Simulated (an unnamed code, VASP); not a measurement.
## Two plane-wave programs on Pt

```
Pt
1.0
     0.00000    1.97158    1.97158
     1.97158    0.00000    1.97158
     1.97158    1.97158    0.00000
Pt
1
Direct
  0.00000 0.00000 0.00000
```

Alike in both runs: task single point; functional r2SCAN; k mesh 8 × 8 × 8; occupations gaussian, width 0.1 eV; no spin polarisation.

```csv
,VASP,unnamed code
version,VASP 6.6.1,unnamed code
potentials or method,"VASP PAW PBE potentials, release 64 (Pt)","scalar-relativistic, plane waves, PAW"
plane-wave cutoff (eV),520,500
valence electrons in the cell,10,18
```

```csv
,VASP,unnamed code,unnamed code less VASP
gap on the k mesh at the Fermi level (eV),none,none,-
pressure (GPa),-0.7,-1.4,-0.68
```

VASP's potentials were made for PBE, not for r2SCAN. A gap of «none» marks a metal or a gap that the smearing closes. VASP's potentials hold 10 valence electrons a cell and the unnamed code's 18, so a difference there can come from the potentials and not from the codes.

Spin-orbit coupling is off throughout.

Cost of the runs:

- unnamed code: 0.79 s of wall time on 4 threads of an Intel Xeon Platinum 8259CL (Skylake/Cascade Lake), started by `dft run input.yaml --threads 4 --pin off --max-ram 10240MiB --backend cpu --events-out ev --progress --plain --runs-dir out`.

Each time is that of a single run on a shared host, so it is rough. A time includes anything else that the run computed. The unnamed code was a development build. These times show the scale of the cost.
